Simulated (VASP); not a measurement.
# Ca (Im-3m) in VASP: a series of runs, part 2 of 2

VASP 6.6.1. Earlier steps stand in the parts before.

## Step 3: Electric field gradients, PBE (40.78 Å³/atom)

This run uses another cell than the first one, of 40.78 Å³/atom.

Contents of INCAR:

```
  PREC = Accurate
  ENCUT = 520
  EDIFF = 1E-8
  ISMEAR = -1
  SIGMA = 0.08
  LREAL = False
  LASPH = True
  NELM = 80
  ALGO = Normal
  ISIF = 2
  LWAVE = False
  LCHARG = False
  GGA = PE
  LEFG = True
  NBANDS = 11
```

Contents of KPOINTS:

```
regular mesh
0
Gamma
  13 13 13
```

Contents of POSCAR:

```
Ca
1.0
   -2.1682811249      2.1682811249      2.1682811249
    2.1682811249     -2.1682811249      2.1682811249
    2.1682811249      2.1682811249     -2.1682811249
Ca
1
Direct
    0.0000000000      0.0000000000      0.0000000000
```

Potentials or basis: VASP PAW PBE potentials, release 64 (Ca_sv).

Command:

```
$ cat potpaw_PBE.64/Ca_sv/POTCAR > POTCAR
$ mpirun -np 1 vasp_std > vasp.out
```

OUTCAR:

```text
PREC = Accurate
   ENCUT = 520
   EDIFF = 1E-8
   ISMEAR = -1
   LREAL = False
   LASPH = True
   NELM = 80
   ISIF = 2
   GGA = PE

 ion  position               nearest neighbor table
   1  0.000  0.000  0.000-

  LATTYP: Found a body centered cubic cell.
 ALAT       =     4.3365622498

  Lattice vectors:

 A1 = (  -2.1682811249,   2.1682811249,   2.1682811249)
 A2 = (   2.1682811249,  -2.1682811249,   2.1682811249)
 A3 = (   2.1682811249,   2.1682811249,  -2.1682811249)

Analysis of symmetry for initial positions (statically):
=====================================================================
 Subroutine PRICEL returns:
 Original cell was already a primitive cell.

 Routine SETGRP: Setting up the symmetry group for a
 body centered cubic supercell.

 Subroutine GETGRP returns: Found 48 space group operations
 (whereof 48 operations were pure point group operations)
 out of a pool of 48 trial point group operations.

The static configuration has the point symmetry O_h .

Analysis of symmetry for dynamics (positions and initial velocities):
=====================================================================
 Subroutine PRICEL returns:
 Original cell was already a primitive cell.

 Routine SETGRP: Setting up the symmetry group for a
 body centered cubic supercell.

 Subroutine GETGRP returns: Found 48 space group operations
 (whereof 48 operations were pure point group operations)
 out of a pool of 48 trial point group operations.

The dynamic configuration has the point symmetry O_h .

[... 158 lines left out ...]
      7       4.4953      0.00000
      8       4.4953      0.00000
      9       5.5866      0.00000
     10       5.5866      0.00000
     11      12.5224      0.00000
[... 309 lines left out ...]
 k-point    24 :       0.2308    0.0769    0.0769
  band No.  band energies     occupation
      1     -39.8131      2.00000
      2     -20.8496      2.00000
      3     -20.7717      2.00000
      4     -20.7448      2.00000
      5      -0.1695      2.00000
      6       3.2761      0.00000
      7       3.5868      0.00000
      8       5.5321      0.00000
      9       5.7340      0.00000
     10       5.9371      0.00000
     11       9.2234      0.00000

 [... further k-points ...]

------------------------ aborting loop because EDIFF is reached ----------------------------------------

  FORCE on cell =-STRESS in cart. coord.  units (eV):
  Direction    XX          YY          ZZ          XY          YZ          ZX
  --------------------------------------------------------------------------------------
  -------------------------------------------------------------------------------------
  Total        0.1524455      0.1524455      0.1524455     -0.0000000     -0.0000000      0.0000000
  in kB        5.9898858      5.9898858      5.9898858     -0.0000000     -0.0000000      0.0000000
  external PRESSURE =       5.9898858 kB  Pullay stress =       0.0000000 kB

 VOLUME and BASIS-vectors are now :
 -----------------------------------------------------------------------------
  energy-cutoff  :      520.00
  volume of cell :       40.78
      direct lattice vectors                 reciprocal lattice vectors
    -2.168281125  2.168281125  2.168281125     0.000000000  0.230597405  0.230597405
     2.168281125 -2.168281125  2.168281125     0.230597405  0.000000000  0.230597405
     2.168281125  2.168281125 -2.168281125     0.230597405  0.230597405  0.000000000

 POSITION                                       TOTAL-FORCE (eV/Angst)
 -----------------------------------------------------------------------------------
      0.00000      0.00000      0.00000         0.000000     -0.000000      0.000000
 -----------------------------------------------------------------------------------
    total drift:                                0.000000     -0.000000     -0.000000

  FREE ENERGIE OF THE ION-ELECTRON SYSTEM (eV)
  ---------------------------------------------------
  free  energy   TOTEN  =        -1.9272625514 eV

  energy  without entropy=       -1.8959628212  energy(sigma->0) =       -1.91161269

 Electric field gradients (V/A^2)
---------------------------------------------------------------------
 ion       V_xx      V_yy      V_zz      V_xy      V_xz      V_yz
---------------------------------------------------------------------
   1       0.000    -0.000    -0.000    -0.000    -0.000    -0.000
---------------------------------------------------------------------

 Electric field gradients after diagonalization (V/A^2)
 (convention: |V_zz| > |V_xx| > |V_yy|)
----------------------------------------------------------------------
 ion       V_xx      V_yy      V_zz     asymmetry (V_yy - V_xx)/ V_zz
----------------------------------------------------------------------
   1       0.000     0.000    -0.001       0.000
----------------------------------------------------------------------

           NMR quadrupolar parameters

 Cq : quadrupolar parameter    Cq=e*Q*V_zz/h
 eta: asymmetry parameters     (V_yy - V_xx)/ V_zz
 Q  : nuclear electric quadrupole moment in mb (millibarn)
----------------------------------------------------------------------
 ion       Cq(MHz)       eta       Q (mb)
----------------------------------------------------------------------
   1      -0.000       0.000       1.000
----------------------------------------------------------------------
```

Run time: 53 s. Hardware: 1 thread of Intel Xeon 8259CL, shared host; peak memory 0.18 GiB.

Results:

* Free energy: -1.9273 eV
* Pressure: 0.6 GPa
* Band gap on the k mesh: zero (bands 5 and 6 overlap by 0.22 eV)
* Largest electric field gradient by atom: under 0.05 V/Å² on every atom

## Step 4: Electric field gradients, PBE

This run uses another cell than the first one, of 42.04 Å³/atom.

Contents of INCAR:

```
SYSTEM = Ca
ALGO     = Normal         ! electronic algorithm
EDIFF    = 1E-8           ! SCF threshold, eV
ENCUT    = 520            ! plane-wave cutoff, eV
GGA      = PE             ! functional
ISIF     = 2              ! what is computed and relaxed
ISMEAR   = -1             ! smearing method
LASPH    = .True.         ! aspherical terms in the spheres
LCHARG   = .False.        ! write CHGCAR
LEFG     = .True.       
LREAL    = .False.        ! projectors in reciprocal space
LWAVE    = .False.        ! write WAVECAR
NBANDS   = 11             ! bands
NELM     = 80             ! most SCF steps
PREC     = Accurate       ! precision mode
SIGMA    = 0.08           ! smearing width, eV
```

Contents of KPOINTS:

```
k-points
0
Gamma
  13 13 13
  0 0 0
```

Contents of POSCAR:

```
Ca
1.0
   -2.1904079708      2.1904079708      2.1904079708
    2.1904079708     -2.1904079708      2.1904079708
    2.1904079708      2.1904079708     -2.1904079708
Ca
1
Direct
    0.0000000000      0.0000000000      0.0000000000
```

Potentials or basis: VASP PAW PBE potentials, release 64 (Ca_sv).

Command:

```
$ cat potpaw_PBE.64/Ca_sv/POTCAR > POTCAR
$ mpirun -np 1 vasp_std > vasp.out
```

OUTCAR:

```text
SYSTEM = Ca
   EDIFF = 1E-8
   ENCUT = 520
   GGA = PE
   ISIF = 2
   ISMEAR = -1
   LASPH = .True.
   LREAL = .False.
   NELM = 80
   PREC = Accurate

 ion  position               nearest neighbor table
   1  0.000  0.000  0.000-

  LATTYP: Found a body centered cubic cell.
 ALAT       =     4.3808159416

  Lattice vectors:

 A1 = (  -2.1904079708,   2.1904079708,   2.1904079708)
 A2 = (   2.1904079708,  -2.1904079708,   2.1904079708)
 A3 = (   2.1904079708,   2.1904079708,  -2.1904079708)

[... 539 lines left out ...]
    total drift:                               -0.000000     -0.000000     -0.000000

  FREE ENERGIE OF THE ION-ELECTRON SYSTEM (eV)
  ---------------------------------------------------
  free  energy   TOTEN  =        -1.9300118530 eV

  energy  without entropy=       -1.8984002850  energy(sigma->0) =       -1.91420607

 Electric field gradients (V/A^2)
---------------------------------------------------------------------
 ion       V_xx      V_yy      V_zz      V_xy      V_xz      V_yz
---------------------------------------------------------------------
   1       0.000     0.000     0.000    -0.001    -0.001    -0.001
---------------------------------------------------------------------

 Electric field gradients after diagonalization (V/A^2)
 (convention: |V_zz| > |V_xx| > |V_yy|)
----------------------------------------------------------------------
 ion       V_xx      V_yy      V_zz     asymmetry (V_yy - V_xx)/ V_zz
----------------------------------------------------------------------
   1       0.001     0.001    -0.001       0.000
----------------------------------------------------------------------

           NMR quadrupolar parameters

 Cq : quadrupolar parameter    Cq=e*Q*V_zz/h
 eta: asymmetry parameters     (V_yy - V_xx)/ V_zz
 Q  : nuclear electric quadrupole moment in mb (millibarn)
----------------------------------------------------------------------
 ion       Cq(MHz)       eta       Q (mb)
----------------------------------------------------------------------
   1      -0.000       0.000       1.000
----------------------------------------------------------------------
```

OSZICAR:

```text
N       E                     dE             d eps       ncg     rms          rms(c)
DAV:   1     0.674239121315E+02    0.67424E+02   -0.49700E+03  1848   0.821E+02
DAV:   2    -0.373052246785E+00   -0.67797E+02   -0.67160E+02  2025   0.211E+02
DAV:   3    -0.185916940273E+01   -0.14861E+01   -0.14627E+01  2565   0.307E+01
DAV:   4    -0.193744852695E+01   -0.78279E-01   -0.77991E-01  2467   0.572E+00
DAV:   5    -0.193936229026E+01   -0.19138E-02   -0.19135E-02  2569   0.723E-01    0.220E+00
DAV:   6    -0.193169664772E+01    0.76656E-02   -0.11803E-02  2270   0.117E+00    0.135E+00
DAV:   7    -0.193043689402E+01    0.12598E-02   -0.17886E-02  2139   0.152E+00    0.101E-01
DAV:   8    -0.192999041464E+01    0.44648E-03   -0.18951E-03  2197   0.428E-01    0.194E-02
DAV:   9    -0.193001015497E+01   -0.19740E-04   -0.90173E-05  2418   0.780E-02    0.592E-03
DAV:  10    -0.193001249164E+01   -0.23367E-05   -0.73098E-06  2716   0.220E-02    0.796E-04
DAV:  11    -0.193001173757E+01    0.75407E-06   -0.33837E-07  3169   0.472E-03    0.369E-04
DAV:  12    -0.193001184631E+01   -0.10874E-06   -0.24441E-08  2267   0.159E-03    0.145E-04
DAV:  13    -0.193001183057E+01    0.15739E-07   -0.25949E-09  1371   0.497E-04    0.250E-04
DAV:  14    -0.193001185069E+01   -0.20115E-07   -0.78104E-10  1164   0.292E-04    0.355E-05
DAV:  15    -0.193001185296E+01   -0.22754E-08   -0.80249E-11  1086   0.938E-05
   1 F= -.19300119E+01 E0= -.19142061E+01  d E =-.316116E-01
```

Run time: 44 s. Hardware: 1 thread of Intel Xeon 8259CL, shared host; peak memory 0.18 GiB.

What came out:

```
Free energy                             : -1.9300 eV
Pressure                                : 0.1 GPa
Band gap on the k mesh                  : zero (bands 5 and 6 overlap by 0.22 eV)
Largest electric field gradient by atom : under 0.05 V/Å² on every atom
```

## Step 5: The runs side by side

| cell | gap on the mesh (eV) | pressure (GPa) |
| --- | --- | --- |
| a = 3.717 Å, angles 109.5°, 1 atom | none | 1.2 |
| a = 3.756 Å, angles 109.5°, 1 atom | none | 0.6 |
| a = 3.794 Å, angles 109.5°, 1 atom | none | 0.1 |

Alike in all rows: task electric field gradients; level PBE; potentials or basis VASP PAW PBE potentials, release 64 (Ca_sv); no spin polarisation; k mesh 13 × 13 × 13; cutoff (eV) 520; smearing fermi-dirac 0.08 eV.

Total energies depend on the potentials used, so only differences within one code and one set of settings carry meaning.
